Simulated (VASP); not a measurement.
A run of VASP 6.6.1 is set up as follows.

Contents of INCAR:

```
SYSTEM = CdTe
ALGO = Normal
EDIFF = 1E-6
ENCUT = 500
GGA = PS
GGA_COMPAT = .False.
ISIF = 2
ISMEAR = 0
LASPH = .True.
LCHARG = .False.
LREAL = .False.
LWAVE = .False.
NBANDS = 16
NELM = 120
PREC = Accurate
SIGMA = 0.05
```

Contents of KPOINTS:

```
k-points
0
Gamma
  8 8 8
  0 0 0
```

Contents of POSCAR:

```
CdTe
1.0
    0.0000000000      3.2178757591      3.2178757591
    3.2178757591      0.0000000000      3.2178757591
    3.2178757591      3.2178757591      0.0000000000
Cd Te
1 1
Direct
   -0.0135601258      0.0135601258     -0.0135601258
    0.7619463008      0.7380536992      0.7619463008
```

Potentials or basis: VASP PAW PBE potentials, release 64 (Cd, Te).

Command:

```bash
$ cat potpaw_PBE.64/Cd/POTCAR potpaw_PBE.64/Te/POTCAR > POTCAR
$ mpirun -np 1 vasp_std > vasp.out
```

What does it give for the largest force?

0.792 eV/Å.

Predict the pressure.

1.7 GPa.

Forces on the atoms (eV/Å):
```
Cd   0.000  0.792  0.000
Te   0.000 -0.792  0.000
```

Caveat: the cell differs from its parent crystal (atoms displaced along a vibrational mode, the cell strained); the PAW data sets were made with another functional, which shifts forces and pressure a little.

The PBEsol single point behind this (2 atoms in its input) needed 36 s of wall time on one MPI rank of Intel Xeon 6975P-C (Granite Rapids). The host was shared with other jobs, which can slow a run.
